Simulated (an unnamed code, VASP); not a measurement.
# KI in VASP and in the unnamed code

```
K I
1.0
     4.63449    0.00000    0.00000
     0.00000    4.63449    0.00000
     0.00000    0.00000    4.11955
K I
1 1
Direct
  0.00000 0.00000 0.00000
  0.50000 0.50000 0.50000
```

Change from the starting cell: strain +0.080 along x and y, -0.040 along z, atoms carried along.

Alike in both runs: task single point; functional PBEsol; k mesh 6 × 6 × 6; occupations gaussian, width 0.05 eV; no spin polarisation.

|  | VASP | unnamed code |
| --- | --- | --- |
| version | VASP 6.6.1 | unnamed code |
| potentials or method | VASP PAW PBE potentials, release 64 (K_sv, I) | scalar-relativistic, plane waves, PAW |
| plane-wave cutoff (eV) | 520 | 420 |
| valence electrons in the cell | 16 | 26 |

```csv
,VASP,unnamed code,unnamed code less VASP
gap on the k mesh at the Fermi level (eV),2.40,2.40,+0.003
least direct gap on the mesh (eV),2.61,2.61,+0.002
pressure (GPa),-1.5,-1.5,-0.02
"traceless stress, the component that is largest in VASP (GPa)",2.00,2.00,+0.002
```

VASP's potentials were made for PBE, not for PBEsol. VASP's potentials hold 16 valence electrons a cell and the unnamed code's 26, so a difference there can come from the potentials and not from the codes.

Spin-orbit coupling is off throughout.
